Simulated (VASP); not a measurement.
# AlAs in VASP: single point with PBE+D3(BJ)

Aim: the single point of AlAs with PBE+D3(BJ).

Program: VASP 6.6.1. These are calculated values, not measurements. Logs are shortened: lines on timing, memory, paths and dates and some standing lists are left out, and cuts for length are marked.

### 1 The cell of the first run

The cell holds a slab with vacuum, 4 atoms: a = 4.038 Å, b = 4.038 Å, c = 18.417 Å, α = 90.00°, β = 90.00°, γ = 120.00°.

### 2 Single point, PBE+D3(BJ) (layers slid over each other)

INCAR reads:

```
ALGO = Normal
DIPOL = 0.5 0.5 0.377
EDIFF = 1E-6
ENCUT = 400
GGA = PE
GGA_COMPAT = False
IDIPOL = 3
ISIF = 2
ISMEAR = 0
IVDW = 12
LASPH = True
LCHARG = False
LDIPOL = True
LREAL = False
LWAVE = False
NBANDS = 16
NELM = 120
NELMDL = -8
PREC = Accurate
SIGMA = 0.05
```

KPOINTS reads:

```
k-points
0
Gamma
  9 9 1
```

POSCAR reads:

```
AlAs
1.0
    4.0381638196      0.0000000000      0.0000000000
   -2.0190819098      3.4971524524      0.0000000000
    0.0000000000      0.0000000000     18.4172774201
Al As
2 2
Direct
    0.3333333333      0.6666666667      0.2692384220
    0.8888888889      1.4444444444      0.5096995178
    0.6666666667      0.3333333333      0.2443357885
    1.2222222222      1.1111111111      0.4847968843
```

Potentials or basis: VASP PAW PBE potentials, release 64 (Al, As).

On the command line:

```bash
$ cat potpaw_PBE.64/Al/POTCAR potpaw_PBE.64/As/POTCAR > POTCAR
$ mpirun -np 1 vasp_std > vasp.out
```

OUTCAR:

```text
EDIFF = 1E-6
   ENCUT = 400
   GGA = PE
   ISIF = 2
   ISMEAR = 0
   IVDW = 12
   LASPH = True
   LREAL = False
   NELM = 120
   NELMDL = -8
   PREC = Accurate
 IVDW          = 12

 ion  position               nearest neighbor table
   1  0.333  0.667  0.269-   3 2.38   3 2.38   3 2.38
   2  0.889  0.444  0.510-   4 2.38   4 2.38   4 2.38
   3  0.667  0.333  0.244-   1 2.38   1 2.38   1 2.38
   4  0.222  0.111  0.485-   2 2.38   2 2.38   2 2.38

  LATTYP: Found a hexagonal cell.
 ALAT       =     4.0381638196
 C/A-ratio  =     4.5608049210

  Lattice vectors:

 A1 = (   4.0381638196,   0.0000000000,   0.0000000000)
 A2 = (  -2.0190819098,   3.4971524524,   0.0000000000)
 A3 = (   0.0000000000,   0.0000000000,  18.4172774201)

Analysis of symmetry for initial positions (statically):
=====================================================================
 Subroutine PRICEL returns:
 Original cell was already a primitive cell.

 Routine SETGRP: Setting up the symmetry group for a
 hexagonal supercell.

 Subroutine GETGRP returns: Found  2 space group operations
 (whereof  2 operations were pure point group operations)
 out of a pool of 24 trial point group operations.

The static configuration has the point symmetry C_1h.

Analysis of symmetry for dynamics (positions and initial velocities):
=====================================================================
 Subroutine PRICEL returns:
 Original cell was already a primitive cell.

 Routine SETGRP: Setting up the symmetry group for a
 hexagonal supercell.

 Subroutine GETGRP returns: Found  2 space group operations
 (whereof  2 operations were pure point group operations)
 out of a pool of 24 trial point group operations.

The dynamic configuration has the point symmetry C_1h.

 Subroutine INISYM returns: Found  2 space group operations
 (whereof  2 operations are pure point group operations),
 and found     1 'primitive' translations

----------------------------------------------------------------------------------------

                                     Primitive cell

  volume of cell :     260.0902

  direct lattice vectors                    reciprocal lattice vectors
     4.038163820  0.000000000  0.000000000     0.247637304  0.142973464  0.000000000
    -2.019081910  3.497152452  0.000000000     0.000000000  0.285946928  0.000000000
     0.000000000  0.000000000 18.417277420     0.000000000  0.000000000  0.054296842

  length of vectors
     4.038163820  4.038163820 18.417277420     0.285946928  0.285946928  0.054296842

  position of ions in fractional coordinates (direct lattice)
     0.333333333  0.666666667  0.269238422
     0.888888889  0.444444444  0.509699518
     0.666666667  0.333333333  0.244335789
     0.222222222  0.111111111  0.484796884

  ion indices of the primitive-cell ions
   primitive index   ion index
                 1           1
                 2           2
                 3           3
                 4           4

----------------------------------------------------------------------------------------

 KPOINTS: k-points

Automatic generation of k-mesh.
 Grid dimensions read from file:
 generate k-points for:    9    9    1

 Generating k-lattice:

  Cartesian coordinates                     Fractional coordinates (reciprocal lattice)
     0.027515256  0.015885940  0.000000000     0.111111111  0.000000000  0.000000000
     0.000000000  0.031771881  0.000000000     0.000000000  0.111111111  0.000000000
     0.000000000  0.000000000  0.054296842     0.000000000  0.000000000  1.000000000

  Length of vectors
     0.031771881  0.031771881  0.054296842

  Shift w.r.t. Gamma in fractional coordinates (k-lattice)
     0.000000000  0.000000000  0.000000000

 Subroutine IBZKPT returns following result:
 ===========================================

 Found     25 irreducible k-points:

 Following reciprocal coordinates:
            Coordinates               Weight
  0.000000  0.000000  0.000000      1.000000
  0.111111  0.000000  0.000000      2.000000
  0.000000  0.111111  0.000000      4.000000
  0.222222  0.000000  0.000000      2.000000
  0.000000  0.222222  0.000000      4.000000
  0.333333  0.000000  0.000000      2.000000
[... 16 lines left out ...]
 -0.222222 -0.444444  0.000000      4.000000
  0.444444  0.333333  0.000000      4.000000
   k-points           NKPTS =     25   k-points in BZ     NKDIM =     25   number of bands    NBANDS=     16
   number of dos      NEDOS =    301   number of ions     NIONS =      4
   total plane-waves  NPLWV =  94080
   dimension x,y,z NGX =    28 NGY =   28 NGZ =  120
   dimension x,y,z NGXF=    56 NGYF=   56 NGZF=  240
   ions per type =               2   2
   NGX,Y,Z   is equivalent  to a cutoff of  11.53, 11.53, 10.83 a.u.
   NGXF,Y,Z  is equivalent  to a cutoff of  23.05, 23.05, 21.66 a.u.
 SYSTEM =  unknown system
   PREC   = accura    normal or accurate (medium, high low for compatibility)
   ISTART =      0    job   : 0-new  1-cont  2-samecut
   ICHARG =      2    charge: 1-file 2-atom 10-const
   ISPIN  =      1    spin polarized calculation?
   LNONCOLLINEAR =      F non collinear calculations
   LSORBIT =      F    spin-orbit coupling
   LASPH  =      T    aspherical Exc in radial PAW
   ENCUT  =  400.0 eV  29.40 Ry    5.42 a.u.   6.59  6.59 30.03*2*pi/ulx,y,z
   NELM   =    120;   NELMIN=  2; NELMDL= -8     # of ELM steps
   EDIFF  = 0.1E-05   stopping-criterion for ELM
   LREAL  =      F    real-space projection
   EDIFFG = 0.1E-04   stopping-criterion for IOM
   NSW    =      0    number of steps for IOM
   IBRION =     -1    ionic relax: 0-MD 1-quasi-New 2-CG
   NFREE  =      0    steps in history (QN), initial steepest desc. (CG)
   ISIF   =      2    stress and relaxation
   ISYM   =      2    0-nonsym 1-usesym 2-fastsym
   POTIM  = 0.5000    time-step for ionic-motion
   TEBEG  =    0.0;   TEEND  =   0.0 temperature during run
   PSTRESS=    0.0 pullay stress
   NELECT =      16.0000    total number of electrons
   NUPDOWN=      -1.0000    fix difference up-down
   EMIN   =  10.00;   EMAX   =-10.00  energy-range for DOS
   EFERMI =   0.00;   METHOD = LEGACY
   ISMEAR =     0;   SIGMA  =   0.05  broadening in eV -4-tet -1-fermi 0-gaus
   EFERMI_NEDOS =   21; number of points for ismear=-14 and -15
   IALGO  =     38    algorithm
   IMIX   =      4    mixing-type and parameters
     AMIX     =   0.40;   BMIX     =  1.00
     AMIX_MAG =   1.60;   BMIX_MAG =  1.00
  volume/ion in A,a.u.               =      65.02       438.79
  Fermi-wavevector in a.u.,A,eV,Ry     =   0.646259  1.221253  5.682489  0.417651
  Thomas-Fermi vector in A             =   1.714184
   LORBIT       =      0    0 simple, 1 ext, 2 COOP (PROOUT), +10 PAW based schemes
   GGA     = PE    functional components
   LHFCALC =     F    Hartree Fock is set to
   AEXX    =    0.0000 exact exchange contribution
   IVDW    =    12    specifies the selected vdW correction
   LEPSILON=     F    determine dielectric tensor
   LRPA    =     F    only Hartree local field effects (RPA)
 non-spin polarized calculation
 Gauss-broadening in eV      SIGMA  =   0.05
  energy-cutoff  :      400.00
  volume of cell :      260.09
 maximum number of plane-waves:      4789
   NGX = 13   NGY = 13   NGZ = 61

 number of electron      15.9999999 magnetization

 dipolmoment           0.000000      0.000000     -0.120625 electrons x Angstroem

 Free energy of the ion-electron system (eV)
  ---------------------------------------------------
  ext. energy  EPLUGINS =         0.00000000
  ---------------------------------------------------
  free energy    TOTEN  =       -16.77849863 eV

  energy without entropy =      -16.77849863  energy(sigma->0) =      -16.77849863

 E-fermi :  -1.4405     XC(G=0):  -4.1184

 val. band max:       -1.7134263892   @ k =   0.3333   0.3333   0.0000
 cond. band min:      -0.6477794989   @ k =   0.0000   0.0000   0.0000
 fundamental gap:      1.0656468903
 Fermi energy:        -1.4404851442

 k-point     1 :       0.0000    0.0000    0.0000
  band No.  band energies     occupation
      1     -13.3277      2.00000
      2     -12.5790      2.00000
      3      -4.7066      2.00000
      4      -3.5978      2.00000
      5      -2.9808      2.00000
      6      -2.9748      2.00000
[... 8 lines left out ...]
     15       3.0556      0.00000
     16       3.0709      0.00000

 k-point     2 :       0.1111    0.0000    0.0000
  band No.  band energies     occupation
      1     -13.2285      2.00000
      2     -12.4800      2.00000
      3      -4.6476      2.00000
      4      -3.9485      2.00000
      5      -3.4762      2.00000
      6      -3.1532      2.00000
[... 8 lines left out ...]
     15       3.0721      0.00000
     16       3.1646      0.00000

 k-point     3 :       0.0000    0.1111    0.0000
  band No.  band energies     occupation
      1     -13.2284      2.00000
      2     -12.4800      2.00000
      3      -4.6420      2.00000
      4      -3.9671      2.00000
      5      -3.4684      2.00000
      6      -3.1498      2.00000
[... 8 lines left out ...]
     15       3.0593      0.00000
     16       3.1658      0.00000

 k-point     4 :       0.2222    0.0000    0.0000
  band No.  band energies     occupation
      1     -12.9502      2.00000
      2     -12.2023      2.00000
      3      -5.4747      2.00000
      4      -4.7717      2.00000
      5      -4.0345      2.00000
      6      -3.5206      2.00000
[... 8 lines left out ...]
     15       3.7742      0.00000
     16       3.8575      0.00000

 k-point     5 :       0.0000    0.2222    0.0000
  band No.  band energies     occupation
      1     -12.9498      2.00000
      2     -12.2021      2.00000
      3      -5.4791      2.00000
      4      -4.7664      2.00000
      5      -4.0493      2.00000
      6      -3.5169      2.00000
[... 8 lines left out ...]
     15       3.7520      0.00000
     16       3.8629      0.00000

 k-point     6 :       0.3333    0.0000    0.0000
  band No.  band energies     occupation
      1     -12.5668      2.00000
      2     -11.8199      2.00000
      3      -6.6955      2.00000
      4      -5.9601      2.00000
      5      -3.8608      2.00000
      6      -3.5543      2.00000
[... 8 lines left out ...]
     15       4.5289      0.00000
     16       5.0221      0.00000
[... 267 lines left out ...]
 k-point    21 :      -0.2222    0.4444    0.0000
  band No.  band energies     occupation
      1     -12.3737      2.00000
      2     -11.6282      2.00000
      3      -6.8994      2.00000
      4      -6.1515      2.00000
      5      -4.8287      2.00000
      6      -4.0902      2.00000
[... 8 lines left out ...]
     15       3.6039      0.00000
     16       4.1196      0.00000

 k-point    22 :       0.3333    0.2222    0.0000
  band No.  band energies     occupation
      1     -12.1180      2.00000
      2     -11.3731      2.00000
      3      -7.3411      2.00000
      4      -6.6035      2.00000
      5      -5.2865      2.00000
      6      -4.5362      2.00000
[... 8 lines left out ...]
     15       4.2959      0.00000
     16       4.8348      0.00000

 k-point    23 :      -0.2222   -0.4444    0.0000
  band No.  band energies     occupation
      1     -12.1170      2.00000
      2     -11.3726      2.00000
      3      -7.3498      2.00000
      4      -6.6012      2.00000
      5      -5.2805      2.00000
      6      -4.5386      2.00000
[... 8 lines left out ...]
     15       4.2080      0.00000
     16       4.8587      0.00000

 k-point    24 :       0.4444    0.3333    0.0000
  band No.  band energies     occupation
      1     -12.1174      2.00000
      2     -11.3728      2.00000
      3      -7.3466      2.00000
      4      -6.6014      2.00000
      5      -5.2835      2.00000
      6      -4.5383      2.00000
[... 8 lines left out ...]
     15       4.2003      0.00000
     16       4.8147      0.00000

 [... further k-points ...]

------------------------ aborting loop because EDIFF is reached ----------------------------------------

 vacuum level on the upper side and lower side of the slab       (xc-potential included)        -0.761         0.732

 Edisp (eV)   -0.68842

 E8    (eV) :    -0.3081

  FORCE on cell =-STRESS in cart. coord.  units (eV):
  Direction    XX          YY          ZZ          XY          YZ          ZX
  --------------------------------------------------------------------------------------
  -------------------------------------------------------------------------------------
  Total       0.05136    -0.01746    -0.55306     0.05959    -0.06724    -0.11646
  in kB       0.31635    -0.10753    -3.40690     0.36710    -0.41421    -0.71743
  external pressure =       -1.07 kB  Pullay stress =        0.00 kB

 VOLUME and BASIS-vectors are now :
 -----------------------------------------------------------------------------
  energy-cutoff  :      400.00
  volume of cell :      260.09
      direct lattice vectors                 reciprocal lattice vectors
     4.038163820  0.000000000  0.000000000     0.247637304  0.142973464  0.000000000
    -2.019081910  3.497152452  0.000000000     0.000000000  0.285946928  0.000000000
     0.000000000  0.000000000 18.417277420     0.000000000  0.000000000  0.054296842

 POSITION                                       TOTAL-FORCE (eV/Angst)
 -----------------------------------------------------------------------------------
     -0.00000      2.33143      4.95864        -0.015597     -0.009005      0.102590
      2.69211      1.55429      9.38728         0.000198      0.000114     -0.044925
      2.01908      1.16572      4.50000         0.040219      0.023220      0.024082
      0.67303      0.38857      8.92864        -0.024820     -0.014330     -0.081748
 -----------------------------------------------------------------------------------
    total drift:                               -0.000075     -0.000044     -0.000089

  FREE ENERGIE OF THE ION-ELECTRON SYSTEM (eV)
  ---------------------------------------------------
  free  energy   TOTEN  =       -17.4669196313 eV

  energy  without entropy=      -17.4669196313  energy(sigma->0) =      -17.46691963

 vacuum level on the upper side and lower side of the slab         2.342         3.888
```

Run time: 1.9 min. Hardware: 1 thread of Intel Xeon (Emerald Rapids), shared host; peak memory 0.32 GiB.

What came out:

```yaml
Free_energy: -17.4669 eV
Largest_force: 0.104 eV/Å
Band_gap_on_the_k_mesh: 1.07 eV (least direct gap 1.38 eV)
Dispersion_energy_per_atom: -0.172 eV
```

Forces in eV/Å, atoms in the order of the input:
```
Al  -0.016 -0.009  0.103
Al   0.000  0.000 -0.045
As   0.040  0.023  0.024
As  -0.025 -0.014 -0.082
```

Levels at points of the mesh, in eV from the valence-band top:
```
           k point  band 5  band 6  band 7  band 8  band 9  band 10  band 11  band 12
(0.00, 0.00, 0.00)   -1.27   -1.26   -0.52   -0.52    1.07     1.91     3.03     4.03
```

Caveat: the cell differs from its parent crystal (layers slid over each other).
